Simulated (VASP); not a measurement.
## Sm4TaI: single point with PBE

Sm4TaI:

```xyz
6
Lattice="5.1877 0.0000 0.0000 0.0000 5.1877 0.0000 0.0000 0.0000 7.4461" Properties=species:S:1:pos:R:3 pbc="T T T"
Sm    2.5938    0.0000    5.7825
Sm    0.0000    2.5938    1.6636
Sm    2.5938    0.0000    1.6636
Sm    0.0000    2.5938    5.7825
Ta    0.0000    0.0000    0.0000
I     2.5938    2.5938    3.7230
```

The cell was generated, and may not be a known phase.

```
Program                : VASP 6.6.1
Task                   : single point
Functional             : PBE
Potentials or basis    : VASP PAW PBE potentials, release 64 (Sm_3, Ta_pv, I), 4f in core
Cutoff                 : 500 eV
k mesh                 : 4 × 4 × 4
Occupations            : gaussian, width 0.1 eV
Spin                   : no spin polarisation
Dipole correction      : no
Further INCAR settings : ALGO = Normal; EDIFF = 1e-06; NBANDS = 40
```

```json
{
 "Pressure": "0.3 GPa",
 "Largest force": "0.004 eV/Å",
 "Band gap on the k mesh": "zero (bands 31 and 32 overlap by 0.50 eV)"
}
```

Forces on the atoms (eV/Å):
```
Sm   0.000  0.000  0.004
Sm   0.000  0.000 -0.004
Sm   0.000  0.000 -0.004
Sm   0.000  0.000  0.004
Ta   0.000  0.000  0.000
I    0.000  0.000  0.000
```

Levels at points of the mesh, in eV from the Fermi level:
| k point | band 28 | band 29 | band 30 | band 31 | band 32 | band 33 | band 34 | band 35 |
| --- | --- | --- | --- | --- | --- | --- | --- | --- |
| (0.00, 0.00, 0.00) | -1.14 | -1.12 | 0.11 | 0.34 | 0.34 | 0.34 | 0.34 | 0.82 |
| (0.50, 0.00, 0.00) | -0.59 | -0.46 | -0.43 | 0.02 | 0.04 | 0.38 | 0.63 | 1.27 |
| (0.50, 0.50, 0.00) | -0.83 | -0.43 | -0.43 | -0.34 | 0.24 | 0.24 | 0.98 | 0.98 |
| (0.00, 0.00, 0.50) | -0.71 | -0.41 | -0.20 | -0.03 | -0.03 | 0.36 | 0.36 | 0.86 |
| (0.50, 0.00, 0.50) | -0.71 | -0.35 | -0.31 | 0.00 | 0.48 | 0.55 | 0.79 | 1.12 |
| (0.50, 0.50, 0.50) | -1.16 | -1.16 | -0.68 | -0.28 | 0.05 | 1.02 | 1.02 | 1.45 |

It took 79 s on 1 thread of Intel(R) Xeon(R) 6975P-C (Granite Rapids) (shared host), peak memory 0.36 GiB.

Caveat: spin-orbit coupling is left out, which moves the levels of the heavy elements; the 4f electrons are frozen in the core, so they carry no moment and show no levels; the run has no spin polarisation. Spin polarisation is off, so any magnetic state and its effect on volume and gap are missing.
